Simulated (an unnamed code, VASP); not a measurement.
**One calculation of GaAs, two programs**

File POSCAR:

```
GaAs
1.0
    0.0000000000      2.8078772807      2.8078772807
    2.8078772807      0.0000000000      2.8078772807
    2.8078772807      2.8078772807      0.0000000000
As Ga
1 1
Direct
    0.7500000000      0.7500000000      0.7500000000
    0.0000000000      0.0000000000      0.0000000000
```

The input INCAR.step1:

```
ALGO = Normal ; EDIFF = 1E-5
ENCUT = 520 ; GGA = PE
ISIF = 2 ; ISMEAR = -1
LASPH = True ; LCHARG = False
LREAL = False ; LWAVE = True
NBANDS = 16 ; NELM = 80
PREC = Accurate ; SIGMA = 0.05
```

The input INCAR.step2:

```
AEXX = 1.0 ; AGGAC = 0.0
ALDAC = 0.0 ; ALGO = Normal
EDIFF = 1E-6 ; ENCUT = 520
GGA = PE ; ISIF = 2
ISMEAR = -1 ; ISTART = 1
LASPH = True ; LCHARG = False
LHFCALC = True ; LREAL = False
LWAVE = False ; NBANDS = 16
NELM = 80 ; PREC = Accurate
PRECFOCK = Normal ; SIGMA = 0.05
```

KPOINTS

```
k-points
0
Gamma
  4 4 4
```

Contents of input.yaml:

```yaml
crystal:
  lattice:
    - [0.0, 2.8078772807, 2.8078772807]
    - [2.8078772807, 0.0, 2.8078772807]
    - [2.8078772807, 2.8078772807, 0.0]
  atoms:
    - { symbol: As, position: [0.75, 0.75, 0.75] }
    - { symbol: Ga, position: [0.0, 0.0, 0.0] }
hamiltonian:
  xc: hf
  pseudopotentials: { kind: paw }
kpoints:
  mp_grid: { grid: [4, 4, 4] }
scf:
  occupations: { method: fermi_dirac, width: 0.05 }
output:
  forces: true
  stress: true
  eigenvalues: true
  write_density: true
  write_potential: true
  elf: true
  volumetric_format: npy
```

Alike in both runs: task single point; functional HF; k mesh 4 × 4 × 4; occupations fermi-dirac, width 0.05 eV; no spin polarisation.

|  | VASP | unnamed code |
| --- | --- | --- |
| version | VASP 6.6.1 | unnamed code |
| potentials or method | VASP PAW PBE potentials, release 64 (As, Ga_d) | unnamed-code PAW |
| plane-wave cutoff (eV) | 520 | 420 |
| valence electrons in the cell | 18 | 28 |

The unnamed code gave:

* gap on the k mesh at the Fermi level (eV): 7.24
* least direct gap on the mesh (eV): 7.95
* pressure (GPa): 7.1

**Question.** Estimate VASP's values.

**Answer.** gap on the k mesh at the Fermi level (eV): 7.47; least direct gap on the mesh (eV): 8.13; pressure (GPa): 5.5.

VASP's potentials were made for PBE, not for HF. VASP's potentials hold 18 valence electrons a cell and the unnamed code's 28, so a difference there can come from the potentials and not from the codes.

The k mesh is coarse, so the values compare programs but aren't converged.

Run times:

- unnamed code: 10 s of wall time on 2 threads of an Arm Neoverse V2, started by `dft run input.yaml --threads 2 --pin off --max-ram 5632MiB --backend cpu --events-out ev --progress --plain --runs-dir out`.

Each time is that of a single run on a host shared with other jobs, which can slow it. A run may also have computed things that aren't shown. The unnamed code was a development build. These times show the scale of the cost.
